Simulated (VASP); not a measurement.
# Ir (Fm-3m) in VASP: settings compared

The runs below take Ir through single point, elastic constants, with revPBE+U, PBE.

All numbers are computed with VASP 6.6.1; they aren't measurements. Logs are shortened: lines on timing, memory, paths and dates and some standing lists are left out, and cuts for length are marked.

### Step 1. The cell of the first run

Symmetry: Fm-3m, No. 225, cubic system. The conventional cell has a = 3.831 Å, b = 3.831 Å, c = 3.831 Å, α = 90.00°, β = 90.00°, γ = 90.00°. Within 3.6 Å of Ir (site symmetry m-3m) lie 12 Ir at 2.71 Å.

### Step 2. Single point, revPBE+U

The input, POSCAR:

```
Ir
1.0
    0.0000000000      1.9156000000      1.9156000000
    1.9156000000      0.0000000000      1.9156000000
    1.9156000000      1.9156000000      0.0000000000
Ir
1
Direct
    0.0000000000      0.0000000000      0.0000000000
```

The input, INCAR.step1:

```
  PREC = Accurate
  ENCUT = 400
  EDIFF = 1E-6
  ISMEAR = -1
  SIGMA = 0.05
  LREAL = False
  LASPH = True
  NELM = 200
  ALGO = Normal
  ISIF = 2
  LWAVE = False
  LCHARG = True
  LMAXMIX = 4
  LDAU = True
  LDAUTYPE = 2
  LDAUL = 2
  LDAUU = 5.3
  LDAUJ = 0
  LDAUPRINT = 1
  GGA = RE
  NBANDS = 10
  GGA_COMPAT = False
  NEDOS = 2001
  LORBIT = 11
```

The input, KPOINTS.step1:

```
Automatic mesh
0
Gamma
  12 12 12
```

The input, INCAR.step2:

```
  PREC = Accurate
  ENCUT = 400
  EDIFF = 1E-6
  ISMEAR = -5
  SIGMA = 0.05
  LREAL = False
  LASPH = True
  NELM = 200
  ALGO = Normal
  ISIF = 2
  LWAVE = False
  LCHARG = False
  LMAXMIX = 4
  LDAU = True
  LDAUTYPE = 2
  LDAUL = 2
  LDAUU = 5.3
  LDAUJ = 0
  LDAUPRINT = 1
  GGA = RE
  LORBIT = 10
  NEDOS = 1001
  ICHARG = 11
  GGA_COMPAT = False
```

The input, KPOINTS.step2:

```
Automatic mesh
0
Gamma
  18 18 18
```

Potentials or basis: VASP PAW PBE potentials, release 64 (Ir).

Command:

```
cat potpaw_PBE.64/Ir/POTCAR > POTCAR
cp INCAR.step1 INCAR
cp KPOINTS.step1 KPOINTS
mpirun -np 1 vasp_std > vasp.out
cp INCAR.step2 INCAR
cp KPOINTS.step2 KPOINTS
mpirun -np 1 vasp_std > vasp.out
```

OUTCAR:

```text
PREC = Accurate
   ENCUT = 400
   EDIFF = 1E-6
   ISMEAR = -5
   LREAL = False
   LASPH = True
   NELM = 200
   ISIF = 2
   GGA = RE
   LORBIT = 10
   ICHARG = 11

 ion  position               nearest neighbor table
   1  0.000  0.000  0.000-

  LATTYP: Found a face centered cubic cell.
 ALAT       =     3.8312000000

  Lattice vectors:

 A1 = (   0.0000000000,   1.9156000000,   1.9156000000)
 A2 = (   1.9156000000,   0.0000000000,   1.9156000000)
 A3 = (   1.9156000000,   1.9156000000,   0.0000000000)

Analysis of symmetry for initial positions (statically):
=====================================================================
 Subroutine PRICEL returns:
 Original cell was already a primitive cell.

 Routine SETGRP: Setting up the symmetry group for a
 face centered cubic supercell.

 Subroutine GETGRP returns: Found 48 space group operations
 (whereof 48 operations were pure point group operations)
 out of a pool of 48 trial point group operations.

The static configuration has the point symmetry O_h .

Analysis of symmetry for dynamics (positions and initial velocities):
=====================================================================
 Subroutine PRICEL returns:
 Original cell was already a primitive cell.

 Routine SETGRP: Setting up the symmetry group for a
 face centered cubic supercell.

 Subroutine GETGRP returns: Found 48 space group operations
 (whereof 48 operations were pure point group operations)
 out of a pool of 48 trial point group operations.

The dynamic configuration has the point symmetry O_h .

 Subroutine INISYM returns: Found 48 space group operations
 (whereof 48 operations are pure point group operations),
 and found     1 'primitive' translations

----------------------------------------------------------------------------------------

                                     Primitive cell

  volume of cell :      14.0587

  direct lattice vectors                    reciprocal lattice vectors
     0.000000000  1.915600000  1.915600000    -0.261014826  0.261014826  0.261014826
     1.915600000  0.000000000  1.915600000     0.261014826 -0.261014826  0.261014826
     1.915600000  1.915600000  0.000000000     0.261014826  0.261014826 -0.261014826

  length of vectors
     2.709067500  2.709067500  2.709067500     0.452090940  0.452090940  0.452090940

  position of ions in fractional coordinates (direct lattice)
     0.000000000  0.000000000  0.000000000

  ion indices of the primitive-cell ions
   primitive index   ion index
                 1           1

----------------------------------------------------------------------------------------

 KPOINTS: Automatic mesh

Automatic generation of k-mesh.
 Grid dimensions read from file:
 generate k-points for:   18   18   18

 Generating k-lattice:

  Cartesian coordinates                     Fractional coordinates (reciprocal lattice)
    -0.014500824  0.014500824  0.014500824     0.055555556  0.000000000  0.000000000
     0.014500824 -0.014500824  0.014500824     0.000000000  0.055555556  0.000000000
     0.014500824  0.014500824 -0.014500824     0.000000000  0.000000000  0.055555556

  Length of vectors
     0.025116163  0.025116163  0.025116163

  Shift w.r.t. Gamma in fractional coordinates (k-lattice)
     0.000000000  0.000000000  0.000000000

 TETIRR: Found    806 inequivalent tetrahedra from    34992

 Subroutine IBZKPT returns following result:
 ===========================================

 Found    195 irreducible k-points:

 Following reciprocal coordinates:
            Coordinates               Weight
  0.000000  0.000000  0.000000      1.000000
  0.055556  0.000000  0.000000      8.000000
  0.111111  0.000000  0.000000      8.000000
  0.166667  0.000000  0.000000      8.000000
  0.222222  0.000000  0.000000      8.000000
  0.277778  0.000000  0.000000      8.000000
[... 16 lines left out ...]
 -0.277778  0.055556  0.000000     24.000000
 -0.222222  0.055556  0.000000     24.000000
 [... further k-points ...]
   k-points           NKPTS =    195   k-points in BZ     NKDIM =    195   number of bands    NBANDS=      8
   number of dos      NEDOS =   1001   number of ions     NIONS =      1
   total plane-waves  NPLWV =   5832
   dimension x,y,z NGX =    18 NGY =   18 NGZ =   18
   dimension x,y,z NGXF=    36 NGYF=   36 NGZF=   36
   ions per type =               1
   NGX,Y,Z   is equivalent  to a cutoff of  11.05, 11.05, 11.05 a.u.
   NGXF,Y,Z  is equivalent  to a cutoff of  22.09, 22.09, 22.09 a.u.
 SYSTEM =  unknown system
   PREC   = accura    normal or accurate (medium, high low for compatibility)
   ISTART =      0    job   : 0-new  1-cont  2-samecut
   ICHARG =     11    charge: 1-file 2-atom 10-const
   ISPIN  =      1    spin polarized calculation?
   LNONCOLLINEAR =      F non collinear calculations
   LSORBIT =      F    spin-orbit coupling
   LASPH  =      T    aspherical Exc in radial PAW
   ENCUT  =  400.0 eV  29.40 Ry    5.42 a.u.   4.42  4.42  4.42*2*pi/ulx,y,z
   NELM   =    200;   NELMIN=  2; NELMDL=  0     # of ELM steps
   EDIFF  = 0.1E-05   stopping-criterion for ELM
   LREAL  =      F    real-space projection
   EDIFFG = 0.1E-04   stopping-criterion for IOM
   NSW    =      0    number of steps for IOM
   IBRION =     -1    ionic relax: 0-MD 1-quasi-New 2-CG
   NFREE  =      0    steps in history (QN), initial steepest desc. (CG)
   ISIF   =      2    stress and relaxation
   ISYM   =      2    0-nonsym 1-usesym 2-fastsym
   POTIM  = 0.5000    time-step for ionic-motion
   TEBEG  =    0.0;   TEEND  =   0.0 temperature during run
   PSTRESS=    0.0 pullay stress
   NELECT =       9.0000    total number of electrons
   NUPDOWN=      -1.0000    fix difference up-down
   EMIN   =  10.00;   EMAX   =-10.00  energy-range for DOS
   EFERMI =   0.00;   METHOD = LEGACY
   ISMEAR =    -5;   SIGMA  =   0.05  broadening in eV -4-tet -1-fermi 0-gaus
   EFERMI_NEDOS =   21; number of points for ismear=-14 and -15
   IALGO  =     38    algorithm
   IMIX   =      4    mixing-type and parameters
     AMIX     =   0.40;   BMIX     =  1.00
     AMIX_MAG =   1.60;   BMIX_MAG =  1.00
  volume/ion in A,a.u.               =      14.06        94.87
  Fermi-wavevector in a.u.,A,eV,Ry     =   1.410937  2.666284 27.085691  1.990742
  Thomas-Fermi vector in A             =   2.532839
   LORBIT       =     10    0 simple, 1 ext, 2 COOP (PROOUT), +10 PAW based schemes
 LDA+U is selected, type is set to LDAUTYPE =  2
   angular momentum for each species LDAUL =     2
   U (eV)           for each species LDAUU =   5.3
   J (eV)           for each species LDAUJ =   0.0
   GGA     = RE    functional components
   LHFCALC =     F    Hartree Fock is set to
   AEXX    =    0.0000 exact exchange contribution
   IVDW    =     0    specifies the selected vdW correction
   LEPSILON=     F    determine dielectric tensor
   LRPA    =     F    only Hartree local field effects (RPA)
 non-spin polarized calculation
 Fermi weights with tetrahedron method with Bloechl corrections
  energy-cutoff  :      400.00
  volume of cell :       14.06
 maximum number of plane-waves:       269
 NGX is ok and might be reduce to    18

atom =   1  type =  1  l = 2

 onsite density matrix

spin component  1

  0.6714 -0.0000  0.0000 -0.0000 -0.0000
 -0.0000  0.6714 -0.0000 -0.0000  0.0000
  0.0000 -0.0000  0.8790 -0.0000  0.0000
 -0.0000 -0.0000 -0.0000  0.6714  0.0000
 -0.0000  0.0000  0.0000  0.0000  0.8790

spin component  2

  0.6714 -0.0000  0.0000 -0.0000 -0.0000
 -0.0000  0.6714 -0.0000 -0.0000  0.0000
  0.0000 -0.0000  0.8790 -0.0000  0.0000
 -0.0000 -0.0000 -0.0000  0.6714  0.0000
 -0.0000  0.0000  0.0000  0.0000  0.8790

 occupancies and eigenvectors

  o =  0.6714  v =  1.0000  0.0000  0.0000  0.0000  0.0000  0.0000  0.0000  0.0000  0.0000  0.0000      0.0000  0.0000  0.0000  0.0000  0.0000  0.0000  0.0000  0.0000  0.0000  0.0000
  o =  0.6714  v =  0.0000  0.0000  0.0000  0.0000  0.0000  1.0000  0.0000  0.0000  0.0000  0.0000      0.0000  0.0000  0.0000  0.0000  0.0000  0.0000  0.0000  0.0000  0.0000  0.0000
  o =  0.6714  v =  0.0000 -0.0146  0.0000 -0.9999  0.0000  0.0000  0.0000  0.0000  0.0000  0.0000      0.0000  0.0000  0.0000  0.0000  0.0000  0.0000  0.0000  0.0000  0.0000  0.0000
  o =  0.6714  v =  0.0000  0.0000  0.0000  0.0000  0.0000  0.0000 -0.0146  0.0000 -0.9999  0.0000      0.0000  0.0000  0.0000  0.0000  0.0000  0.0000  0.0000  0.0000  0.0000  0.0000
  o =  0.6714  v =  0.0000 -0.9999  0.0000  0.0146 -0.0000  0.0000  0.0000  0.0000  0.0000  0.0000      0.0000  0.0000  0.0000  0.0000  0.0000  0.0000  0.0000  0.0000  0.0000  0.0000
  o =  0.6714  v =  0.0000  0.0000  0.0000  0.0000  0.0000  0.0000 -0.9999  0.0000  0.0146 -0.0000      0.0000  0.0000  0.0000  0.0000  0.0000  0.0000  0.0000  0.0000  0.0000  0.0000
  o =  0.8790  v =  0.0000  0.0000  0.0000  0.0000  0.0000  0.0000 -0.0000 -1.0000 -0.0000  0.0000      0.0000  0.0000  0.0000  0.0000  0.0000  0.0000  0.0000  0.0000  0.0000  0.0000
  o =  0.8790  v =  0.0000 -0.0000 -1.0000 -0.0000  0.0000  0.0000  0.0000  0.0000  0.0000  0.0000      0.0000  0.0000  0.0000  0.0000  0.0000  0.0000  0.0000  0.0000  0.0000  0.0000
  o =  0.8790  v =  0.0000  0.0000  0.0000  0.0000  0.0000  0.0000  0.0000 -0.0000 -0.0000 -1.0000      0.0000  0.0000  0.0000  0.0000  0.0000  0.0000  0.0000  0.0000  0.0000  0.0000
  o =  0.8790  v =  0.0000  0.0000 -0.0000 -0.0000 -1.0000  0.0000  0.0000  0.0000  0.0000  0.0000      0.0000  0.0000  0.0000  0.0000  0.0000  0.0000  0.0000  0.0000  0.0000  0.0000

 number of electron       8.9999999 magnetization

 Free energy of the ion-electron system (eV)
  ---------------------------------------------------
  ext. energy  EPLUGINS =         0.00000000
  ---------------------------------------------------
  free energy    TOTEN  =        -3.13889174 eV

  energy without entropy =       -3.13889174  energy(sigma->0) =       -3.13889174

 E-fermi :   9.3169     XC(G=0): -13.9384

 val. band max:        9.3361091951   @ k =   0.5000   0.4444   0.0000
 cond. band min:       9.2214610324   @ k =   0.3333   0.3333   0.0000
 fundamental gap:     -0.1146481627
 Fermi energy:         9.3168913319

 k-point     1 :       0.0000    0.0000    0.0000
  band No.  band energies     occupation
      1      -0.6031      2.00000
      2       5.7430      2.00000
      3       5.7430      2.00000
      4       5.7430      2.00000
      5       7.3707      2.00000
      6       7.3707      2.00000
      7      24.8488      0.00000
      8      30.5468      0.00000
[... 243 lines left out ...]
 k-point    24 :      -0.2222    0.0556    0.0000
  band No.  band energies     occupation
      1       1.4900      2.00000
      2       5.2431      2.00000
      3       5.7965      2.00000
      4       5.8538      2.00000
      5       7.5801      2.00000
      6       8.4414      2.01444
      7      24.6164      0.00000
      8      27.1752      0.00000

 [... further k-points ...]
[... 5 lines left out ...]
  --------------------------------------------------------------------------------------
  -------------------------------------------------------------------------------------
  Total       -0.5688692     -0.5688692     -0.5688692     -0.0000000      0.0000000      0.0000000
  in kB      -64.8303727    -64.8303727    -64.8303727     -0.0000000      0.0000000      0.0000000
  external PRESSURE =     -64.8303727 kB  Pullay stress =       0.0000000 kB

 VOLUME and BASIS-vectors are now :
 -----------------------------------------------------------------------------
  energy-cutoff  :      400.00
  volume of cell :       14.06
      direct lattice vectors                 reciprocal lattice vectors
     0.000000000  1.915600000  1.915600000    -0.261014826  0.261014826  0.261014826
     1.915600000  0.000000000  1.915600000     0.261014826 -0.261014826  0.261014826
     1.915600000  1.915600000  0.000000000     0.261014826  0.261014826 -0.261014826

 POSITION                                       TOTAL-FORCE (eV/Angst)
 -----------------------------------------------------------------------------------
      0.00000      0.00000      0.00000         0.000000      0.000000      0.000000
 -----------------------------------------------------------------------------------
    total drift:                               -0.000000     -0.000000     -0.000000

  FREE ENERGIE OF THE ION-ELECTRON SYSTEM (eV)
  ---------------------------------------------------
  free  energy   TOTEN  =        -3.1388917383 eV

  energy  without entropy=       -3.1388917383  energy(sigma->0) =       -3.13889174

 total charge

# of ion       s       p       d       tot
------------------------------------------
    1        0.644   0.656   7.464   8.764
```

Run time: 9.7 s. Hardware: 1 thread of Intel Xeon 6975P-C (Granite Rapids), shared host; peak memory 0.13 GiB.

Results:

| Property | Result |
| --- | --- |
| Valence electrons inside the program's atomic spheres | Ir 8.76 |

Eigenvalues of the final occupation matrices:
```csv
site,spin,trace,eigenvalues
site 1 d,1,3.77,0.67 0.67 0.67 0.88 0.88
site 1 d,2,3.77,0.67 0.67 0.67 0.88 0.88
```

Caveat: the PAW data sets were made with another functional, which shifts forces and pressure a little; spin-orbit coupling is left out, which moves the levels of the heavy elements; U without spin polarisation on a metal has little footing; the U is typed as a test and isn't derived for this compound; tetrahedron occupations give inexact forces and stress in metals.

### Step 3. Elastic constants, PBE, collinear spin

The input, INCAR:

```
SYSTEM = Ir
PREC     = Accurate       ! precision mode
ENCUT    = 600            ! plane-wave cutoff, eV
EDIFF    = 1E-8           ! SCF threshold, eV
ISMEAR   = -1             ! smearing method
SIGMA    = 0.1            ! smearing width, eV
LREAL    = .FALSE.        ! projectors in reciprocal space
LASPH    = .TRUE.         ! aspherical terms in the spheres
NELM     = 150            ! most SCF steps
ALGO     = Fast           ! electronic algorithm
ISIF     = 3              ! what is computed and relaxed
LWAVE    = .FALSE.        ! write WAVECAR
LCHARG   = .FALSE.        ! write CHGCAR
ISPIN    = 2              ! spin polarisation
MAGMOM   = 1              ! initial moments
LORBIT   = 11             ! projections on sites
LMAXMIX  = 4              ! l up to which the mixer works
GGA      = PE             ! functional
IBRION   = 6              ! ionic algorithm
NFREE    = 2            
POTIM    = 0.015          ! step
NSW      = 1              ! ionic steps
```

The input, KPOINTS:

```
Automatic mesh
0
G
  9 9 9
  0 0 0
```

POSCAR is that of step 2.

Potentials or basis: VASP PAW PBE potentials, release 64 (Ir).

Command:

```
cat potpaw_PBE.64/Ir/POTCAR > POTCAR
mpirun -np 1 vasp_std > vasp.out
```

OUTCAR:

```text
SYSTEM = Ir
   PREC = Accurate
   ENCUT = 600
   EDIFF = 1E-8
   ISMEAR = -1
   LREAL = .FALSE.
   LASPH = .TRUE.
   NELM = 150
   ISIF = 3
   ISPIN = 2
   LORBIT = 11
   GGA = PE
   IBRION = 6
   NFREE = 2
   POTIM = 0.015
   NSW = 1

 ion  position               nearest neighbor table
   1  0.000  0.000  0.000-
[... 1051 lines left out ...]
             X         Y         Z           dx          dy          dz
      0.000000  0.000000  0.000000     0.000000    0.000000    1.000000

--------------------------------------------------------------------------------------------------------

 ELASTIC MODULI CONTR FROM IONIC RELAXATION (kBar)
 Direction    XX          YY          ZZ          XY          YZ          ZX
 --------------------------------------------------------------------------------
 XX           0.0000      0.0000      0.0000      0.0000      0.0000      0.0000
 YY           0.0000      0.0000      0.0000      0.0000      0.0000      0.0000
 ZZ           0.0000      0.0000      0.0000      0.0000      0.0000      0.0000
 XY           0.0000      0.0000      0.0000      0.0000      0.0000      0.0000
 YZ           0.0000      0.0000      0.0000      0.0000      0.0000      0.0000
 ZX           0.0000      0.0000      0.0000      0.0000      0.0000      0.0000
 --------------------------------------------------------------------------------

 TOTAL ELASTIC MODULI (kBar)
 Direction    XX          YY          ZZ          XY          YZ          ZX
 --------------------------------------------------------------------------------
 XX        6848.7140   2542.6191   2542.6191      0.0000      0.0000      0.0000
 YY        2542.6191   6848.7140   2542.6191      0.0000      0.0000      0.0000
 ZZ        2542.6191   2542.6191   6848.7140      0.0000      0.0000      0.0000
 XY           0.0000      0.0000      0.0000   3113.9063      0.0000      0.0000
 YZ           0.0000      0.0000      0.0000      0.0000   3113.9063      0.0000
 ZX           0.0000      0.0000      0.0000      0.0000      0.0000   3113.9063
 --------------------------------------------------------------------------------

 total charge

# of ion       s       p       d       tot
------------------------------------------
    1        0.679   0.751   6.990   8.420

 magnetization (x)

# of ion       s       p       d       tot
------------------------------------------
    1        0.000  -0.000   0.000   0.000
```

stdout:

```text
POSCAR found type information on POSCAR Ir
 POSCAR found :  1 types and       1 ions
 scaLAPACK will be used
 LDA part: xc-table for (Slater+PW92), standard interpolation
 POSCAR, INCAR and KPOINTS ok, starting setup
 FFT: planning ... GRIDC
 FFT: planning ... GRID_SOFT
 FFT: planning ... GRID
 WAVECAR not read
 entering main loop
 Found     1 degrees of freedom:
 Adding 6 more for cell shape distortion
 Finite differences POTIM= 0.01500 DOF=   7
 bond charge predicted
 Finite differences progress:
 bond charge predicted
 Finite differences progress:
 bond charge predicted
 Finite differences progress:
 bond charge predicted
 Finite differences progress:
 bond charge predicted
 Finite differences progress:
 bond charge predicted
 Finite differences progress:
 bond charge predicted
 Finite differences progress:
 bond charge predicted
 Finite differences progress:
 bond charge predicted
 Finite differences progress:
 bond charge predicted
 Finite differences progress:
 bond charge predicted
 Finite differences progress:
 bond charge predicted
 Finite differences progress:
 bond charge predicted
 Finite differences progress:
 bond charge predicted
 Finite differences progress:
```

Run time: 10 min. Hardware: 1 thread of Intel Xeon 8259CL, shared host; peak memory 0.26 GiB.

Results:

| Quantity | Value |
| --- | --- |
| Net moment | 0.00 μB per cell |
| Valence electrons inside the program's atomic spheres | Ir 8.42 |
| Elastic constants C11, C12, C44 | 697, 266, 311 GPa |
| Voigt bulk modulus | 410 GPa |

Elastic tensor in Voigt notation (GPa, in the Cartesian axes of the cell as first typed):
```
697 266 266   0   0   0
266 697 266   0   0   0
266 266 697   0   0   0
  0   0   0 311   0   0
  0   0   0   0 311   0
  0   0   0   0   0 311
```

Clamped-ion elastic tensor (GPa):
```
697 266 266   0   0   0
266 697 266   0   0   0
266 266 697   0   0   0
  0   0   0 311   0   0
  0   0   0   0 311   0
  0   0   0   0   0 311
```

Note on the elastic constants: the cell is under a pressure of 12.0 GPa, the mean of the first three numbers on the first "in kB" line of OUTCAR. That line isn't among those quoted here. With IBRION = 6, VASP's tables follow a convention in which the nine constants of the upper-left block (C11, C12, …, C33) lack the cell's pressure, while stability, moduli and sound speeds follow from the slopes of stress against strain, which include it. So 12.0 GPa was added to those nine, and the others, such as C44, are unchanged. That makes C11 697 GPa in place of 685, and the Voigt bulk modulus 410 GPa in place of 398. The table in the OUTCAR excerpt is as VASP printed it.

Caveat: the cell is under stress, which shifts elastic constants; spin-orbit coupling is left out, which moves the levels of the heavy elements.
